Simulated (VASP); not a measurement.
# HBr in VASP: further runs

HBr is run at these levels: PBEsol; tasks: single point, relaxation of cell and atoms.

All numbers are computed with VASP 6.6.1; they aren't measurements. Logs are shortened: lines on timing, memory, paths and dates and some standing lists are left out, and cuts for length are marked.

### Step 1. The cell of the first run

The typed cell holds 2 atoms: a = 5.452 Å, b = 4.203 Å, c = 4.202 Å, α = 80.90°, β = 49.56°, γ = 49.54°.

### Step 2. Single point, PBEsol

The input, INCAR:

```
SYSTEM = HBr
PREC = Accurate
ENCUT = 520
EDIFF = 1E-6
ISMEAR = -1
SIGMA = 0.02
LREAL = .False.
LASPH = .True.
NELM = 100
ALGO = Normal
ISIF = 2
LWAVE = .False.
LCHARG = .False.
GGA = PS
NBANDS = 11
```

The input, KPOINTS:

```
regular mesh
0
Gamma
  9 9 9
  0 0 0
```

The input, POSCAR:

```
HBr
1.0
    0.0000000000      3.8549733965      3.8560144851
    1.6714071272      0.0000000000      3.8560144851
    1.6714071272      3.8549733965      0.0000000000
H Br
1 1
Direct
    0.0000000000      0.0000000000      0.0000000000
    0.5000000000      0.5000000000      0.5000000000
```

Potentials or basis: VASP PAW PBE potentials, release 64 (H, Br).

On the command line:

```bash
$ cat potpaw_PBE.64/H/POTCAR potpaw_PBE.64/Br/POTCAR > POTCAR
$ mpirun -np 1 vasp_std > vasp.out
```

OUTCAR:

```text
SYSTEM = HBr
   PREC = Accurate
   ENCUT = 520
   EDIFF = 1E-6
   ISMEAR = -1
   LREAL = .False.
   LASPH = .True.
   NELM = 100
   ISIF = 2
   GGA = PS

 ion  position               nearest neighbor table
   1  0.000  0.000  0.000-   2 1.67   2 1.67
   2  0.500  0.500  0.500-   1 1.67   1 1.67

  LATTYP: Found a face centered orthorhombic cell.
 ALAT       =     3.3428142544
 B/A-ratio  =     2.3064239309
 C/A-ratio  =     2.3070468124

  Lattice vectors:

 A1 = (   0.0000000000,   3.8549733965,   3.8560144851)
 A2 = (   1.6714071272,   0.0000000000,   3.8560144851)
 A3 = (   1.6714071272,   3.8549733965,   0.0000000000)

Analysis of symmetry for initial positions (statically):
=====================================================================
 Subroutine PRICEL returns:
 Original cell was already a primitive cell.

 Routine SETGRP: Setting up the symmetry group for a
 face centered orthorhombic supercell.

 Subroutine GETGRP returns: Found  8 space group operations
 (whereof  8 operations were pure point group operations)
 out of a pool of  8 trial point group operations.

The static configuration has the point symmetry D_2h.

Analysis of symmetry for dynamics (positions and initial velocities):
=====================================================================
 Subroutine PRICEL returns:
 Original cell was already a primitive cell.

 Routine SETGRP: Setting up the symmetry group for a
 face centered orthorhombic supercell.

 Subroutine GETGRP returns: Found  8 space group operations
 (whereof  8 operations were pure point group operations)
 out of a pool of  8 trial point group operations.

The dynamic configuration has the point symmetry D_2h.

 Subroutine INISYM returns: Found  8 space group operations
 (whereof  8 operations are pure point group operations),
 and found     1 'primitive' translations

----------------------------------------------------------------------------------------

                                     Primitive cell

  volume of cell :      49.6904

  direct lattice vectors                    reciprocal lattice vectors
     0.000000000  3.854973397  3.856014485    -0.299149137  0.129702581  0.129667563
     1.671407127  0.000000000  3.856014485     0.299149137 -0.129702581  0.129667563
     1.671407127  3.854973397  0.000000000     0.299149137  0.129702581 -0.129667563

  length of vectors
     5.452491870  4.202671709  4.201716515     0.350894062  0.350894062  0.350894062

  position of ions in fractional coordinates (direct lattice)
     0.000000000  0.000000000  0.000000000
     0.500000000  0.500000000  0.500000000

[... 86 lines left out ...]
   PSTRESS=    0.0 pullay stress
   NELECT =       8.0000    total number of electrons
   NUPDOWN=      -1.0000    fix difference up-down
   EMIN   =  10.00;   EMAX   =-10.00  energy-range for DOS
   EFERMI =   0.00;   METHOD = LEGACY
   ISMEAR =    -1;   SIGMA  =   0.02  broadening in eV -4-tet -1-fermi 0-gaus
   EFERMI_NEDOS =   21; number of points for ismear=-14 and -15
   IALGO  =     38    algorithm
   IMIX   =      4    mixing-type and parameters
     AMIX     =   0.40;   BMIX     =  1.00
     AMIX_MAG =   1.60;   BMIX_MAG =  1.00
  volume/ion in A,a.u.               =      24.85       167.66
  Fermi-wavevector in a.u.,A,eV,Ry     =   0.890596  1.682982 10.791613  0.793161
  Thomas-Fermi vector in A             =   2.012307
   LORBIT       =      0    0 simple, 1 ext, 2 COOP (PROOUT), +10 PAW based schemes
   GGA     = PS    functional components
   LHFCALC =     F    Hartree Fock is set to
   AEXX    =    0.0000 exact exchange contribution
   IVDW    =     0    specifies the selected vdW correction
   LEPSILON=     F    determine dielectric tensor
   LRPA    =     F    only Hartree local field effects (RPA)
 non-spin polarized calculation
  energy-cutoff  :      520.00
  volume of cell :       49.69
 maximum number of plane-waves:      1354
 NGX is ok and might be reduce to    42

 number of electron       8.0000001 magnetization

 Free energy of the ion-electron system (eV)
  ---------------------------------------------------
  ext. energy  EPLUGINS =         0.00000000
  ---------------------------------------------------
  free energy    TOTEN  =        -5.05679611 eV

  energy without entropy =       -5.05679611  energy(sigma->0) =       -5.05679611

 E-fermi :  -2.2611     XC(G=0):  -6.8849

 val. band max:       -2.7123444824   @ k =   0.4444  -0.3333   0.1111
 cond. band min:      -1.2705439377   @ k =  -0.1111   0.4444   0.4444
 fundamental gap:      1.4418005446
 Fermi energy:        -2.2611251850

 k-point     1 :       0.0000    0.0000    0.0000
  band No.  band energies     occupation
      1     -16.9732      2.00000
      2      -3.0344      2.00000
      3      -3.0164      2.00000
      4      -3.0152      2.00000
      5      -1.0086      0.00000
      6       3.2390      0.00000
      7       6.8267      0.00000
      8      12.3311      0.00000
      9      12.3327      0.00000
     10      12.3851      0.00000
     11      12.3863      0.00000
[... 309 lines left out ...]
 k-point    24 :       0.4444    0.4444    0.0000
  band No.  band energies     occupation
      1     -16.8583      2.00000
      2      -4.4318      2.00000
      3      -3.1275      2.00000
      4      -2.8750      2.00000
      5      -1.1344      0.00000
      6       5.7591      0.00000
      7       7.4207      0.00000
      8       9.6308      0.00000
      9      11.6994      0.00000
     10      12.7311      0.00000
     11      13.2357      0.00000

 [... further k-points ...]

------------------------ aborting loop because EDIFF is reached ----------------------------------------

  FORCE on cell =-STRESS in cart. coord.  units (eV):
  Direction    XX          YY          ZZ          XY          YZ          ZX
  --------------------------------------------------------------------------------------
  -------------------------------------------------------------------------------------
  Total        0.0068469     -0.0090664     -0.0093803     -0.0000000      0.0000000      0.0000000
  in kB        0.2207645     -0.2923302     -0.3024522     -0.0000000      0.0000000      0.0000000
  external PRESSURE =      -0.1246726 kB  Pullay stress =       0.0000000 kB

 VOLUME and BASIS-vectors are now :
 -----------------------------------------------------------------------------
  energy-cutoff  :      520.00
  volume of cell :       49.69
      direct lattice vectors                 reciprocal lattice vectors
     0.000000000  3.854973397  3.856014485    -0.299149137  0.129702581  0.129667563
     1.671407127  0.000000000  3.856014485     0.299149137 -0.129702581  0.129667563
     1.671407127  3.854973397  0.000000000     0.299149137  0.129702581 -0.129667563

 POSITION                                       TOTAL-FORCE (eV/Angst)
 -----------------------------------------------------------------------------------
      0.00000      0.00000      0.00000         0.000000     -0.000000      0.000000
      1.67141      3.85497      3.85601        -0.000000      0.000000      0.000000
 -----------------------------------------------------------------------------------
    total drift:                               -0.000000     -0.000000     -0.000000

  FREE ENERGIE OF THE ION-ELECTRON SYSTEM (eV)
  ---------------------------------------------------
  free  energy   TOTEN  =        -5.0567961092 eV

  energy  without entropy=       -5.0567961092  energy(sigma->0) =       -5.05679611
```

OSZICAR:

```text
N       E                     dE             d eps       ncg     rms          rms(c)
DAV:   1     0.305219442272E+02    0.30522E+02   -0.29350E+03  2766   0.549E+02
DAV:   2    -0.304783026557E+01   -0.33570E+02   -0.32617E+02  3346   0.102E+02
DAV:   3    -0.508295855110E+01   -0.20351E+01   -0.20326E+01  3356   0.276E+01
DAV:   4    -0.509624916887E+01   -0.13291E-01   -0.13290E-01  3314   0.260E+00
DAV:   5    -0.509632354002E+01   -0.74371E-04   -0.74371E-04  3539   0.189E-01    0.402E+00
DAV:   6    -0.506049246284E+01    0.35831E-01   -0.59798E-02  3146   0.105E+00    0.253E+00
DAV:   7    -0.505652453044E+01    0.39679E-02   -0.52864E-02  3117   0.109E+00    0.382E-01
DAV:   8    -0.505666599021E+01   -0.14146E-03   -0.47361E-03  3190   0.348E-01    0.845E-02
DAV:   9    -0.505677072850E+01   -0.10474E-03   -0.11914E-04  3542   0.721E-02    0.393E-02
DAV:  10    -0.505679342636E+01   -0.22698E-04   -0.13246E-05  3371   0.223E-02    0.108E-02
DAV:  11    -0.505679606726E+01   -0.26409E-05   -0.21303E-06  3371   0.854E-03    0.343E-03
DAV:  12    -0.505679610921E+01   -0.41948E-07   -0.91969E-08  1952   0.190E-03
   1 F= -.50567961E+01 E0= -.50567961E+01  d E =-.737308E-11
```

stdout:

```text
POSCAR found type information on POSCAR H Br
 POSCAR found :  2 types and       2 ions
 scaLAPACK will be used
 -----------------------------------------------------------------------------
|                                                                             |
|                                                                             |
|     You enforced a specific xc type in the INCAR file but a different       |
|     I HOPE YOU KNOW WHAT YOU ARE DOING!                                     |
|                                                                             |
 -----------------------------------------------------------------------------

 LDA part: xc-table for (Slater+PW92), standard interpolation
 POSCAR, INCAR and KPOINTS ok, starting setup
 FFT: planning ... GRIDC
 FFT: planning ... GRID_SOFT
 FFT: planning ... GRID
 WAVECAR not read
 entering main loop
```

Run time: 41 s. Hardware: 1 thread of Intel Xeon Platinum 8488C (Sapphire Rapids), shared host; peak memory 0.23 GiB.

What came out:

* Free energy: -5.0568 eV
* Pressure: 0.0 GPa
* Band gap on the k mesh: 1.44 eV (least direct gap 1.74 eV)

Caveat: the PAW data sets were made with another functional, which shifts forces and pressure a little. A k mesh can miss the band edges.

### Step 3. Relaxation of cell and atoms, PBEsol

This run uses another cell than the first one, of 23.74 Å³/atom.

The input, INCAR:

```
PREC = Accurate
ENCUT = 600
EDIFF = 1E-6
ISMEAR = -1
SIGMA = 0.02
LREAL = F
LASPH = T
NELM = 100
ALGO = Normal
ISIF = 3
LWAVE = F
LCHARG = F
GGA = PS
IBRION = 2
NSW = 70
EDIFFG = -0.005
```

The input, KPOINTS:

```
Automatic mesh
0
Gamma
  9 9 9
```

The input, POSCAR:

```
HBr
1.0
    0.0000000000      2.8200000000      3.0315000000
    2.7775000000      0.0000000000      3.0315000000
    2.7775000000      2.8200000000      0.0000000000
H Br
1 1
Direct
    0.0000000000      0.0000000000      0.0000000000
    0.5000000000      0.5000000000      0.5000000000
```

Potentials or basis: VASP PAW PBE potentials, release 64 (H, Br).

On the command line:

```bash
$ cat potpaw_PBE.64/H/POTCAR potpaw_PBE.64/Br/POTCAR > POTCAR
$ mpirun -np 1 vasp_std > vasp.out
```

It took 10 min on 1 thread of Intel Xeon Platinum 8488C (Sapphire Rapids), shared host; peak memory 0.25 GiB.

Results (log left out):

| Item | Value |
| --- | --- |
| Free energy | -5.0480 eV |
| Relaxed volume | 23.44 Å³/atom |
| Relaxed cell | a = 5.294 Å, b = 4.118 Å, c = 4.083 Å, α = 80.42°, β = 50.08°, γ = 49.50° |
| Space group after relaxing (to 0.1 Å) | I4/mmm (No. 139) |
| Energy gained by relaxing | 1116.9 meV/atom |
| Ionic steps | 38 |
| Pressure after relaxing | 0.0 GPa |
| Band gap on the k mesh | 1.31 eV (least direct gap 1.60 eV) |

Step by step:
| step | energy change (eV) | largest force (eV/Å) | pressure (GPa) | volume (Å³) |
| --- | --- | --- | --- | --- |
| 1 | 0.0000 | 0.0000 | -8.49 | 47.49 |
| 2 | -0.4874 | 0.0000 | -8.69 | 39.33 |
| 3 | -0.5632 | 0.0000 | 31.55 | 20.38 |
| 4 | -0.9239 | 0.0000 | -5.26 | 31.38 |
| 5 | -1.0262 | 0.0000 | 5.85 | 25.12 |
| 6 | -1.0422 | 0.0000 | 0.06 | 27.28 |
| 7 | -1.0454 | 0.0000 | 1.28 | 26.75 |
| 8 | -1.1298 | 0.0000 | 2.91 | 26.47 |
| 9 | -1.2648 | 0.0000 | 15.66 | 25.13 |
| 10 | -1.2680 | 0.0000 | 10.36 | 25.59 |
| 11 | -1.2750 | 0.0000 | 12.81 | 25.37 |
| 12 | -1.2918 | 0.0000 | 13.15 | 25.44 |
| 13 | -1.3361 | 0.0000 | 14.85 | 25.64 |
| 14 | -1.3756 | 0.0000 | 18.77 | 25.97 |
| 15 | -1.4696 | 0.0000 | 17.64 | 26.59 |
| 16 | -1.6867 | 0.0000 | 14.21 | 28.45 |
| 17 | -1.8141 | 0.0000 | 13.27 | 32.14 |
| 18 | -1.9785 | 0.0000 | 7.94 | 33.91 |
| 19 | -2.0958 | 0.0000 | 1.77 | 36.92 |
| 20 | -2.1019 | 0.0000 | 0.56 | 37.71 |
| 21 | -2.1021 | 0.0000 | 0.34 | 37.87 |
| 22 | -2.1135 | 0.0000 | 0.34 | 38.18 |
| 23 | -2.1468 | 0.0000 | 0.37 | 39.08 |
| 24 | -2.2002 | 0.0000 | 0.73 | 40.83 |
| 25 | -2.2020 | 0.0000 | 2.67 | 44.14 |
| 26 | -2.2172 | 0.0000 | 1.71 | 42.80 |
| 27 | -2.2296 | 0.0000 | 0.70 | 44.39 |
| 28 | -2.2325 | 0.0000 | -0.39 | 46.48 |
| 29 | -2.2330 | 0.0000 | -0.15 | 45.95 |
| 30 | -2.2330 | 0.0000 | -0.12 | 45.87 |
| 31 | -2.2330 | 0.0000 | -0.09 | 45.81 |
| 32 | -2.2333 | 0.0000 | -0.03 | 45.96 |
| 33 | -2.2336 | 0.0000 | 0.09 | 46.41 |
| 34 | -2.2337 | 0.0000 | 0.11 | 46.45 |
| 35 | -2.2338 | 0.0000 | 0.01 | 46.78 |
| 36 | -2.2337 | 0.0000 | -0.04 | 46.92 |
| 37 | -2.2338 | 0.0000 | 0.01 | 46.82 |
| 38 | -2.2338 | 0.0000 | -0.01 | 46.88 |

Final structure:
```
H Br
1.0
     0.00000    3.72465    3.76276
     1.67244    0.00000    3.76276
     1.67244    3.72465    0.00000
H Br
1 1
Cartesian
  1.6724 0.0000 3.7628
  1.6724 3.7247 3.7628
```

Levels at points of the mesh, in eV from the valence-band top:
| k point | band 1 | band 2 | band 3 | band 4 | band 5 | band 6 | band 7 | band 8 |
| --- | --- | --- | --- | --- | --- | --- | --- | --- |
| (0.00, 0.00, 0.00) | -14.38 | -0.38 | -0.31 | -0.25 | 1.65 | 5.95 | 9.57 | 14.84 |

Caveat: a cell axis changed by over 15 % at a fixed basis, so the end point is rough; the PAW data sets were made with another functional, which shifts forces and pressure a little. A k mesh can miss the band edges.
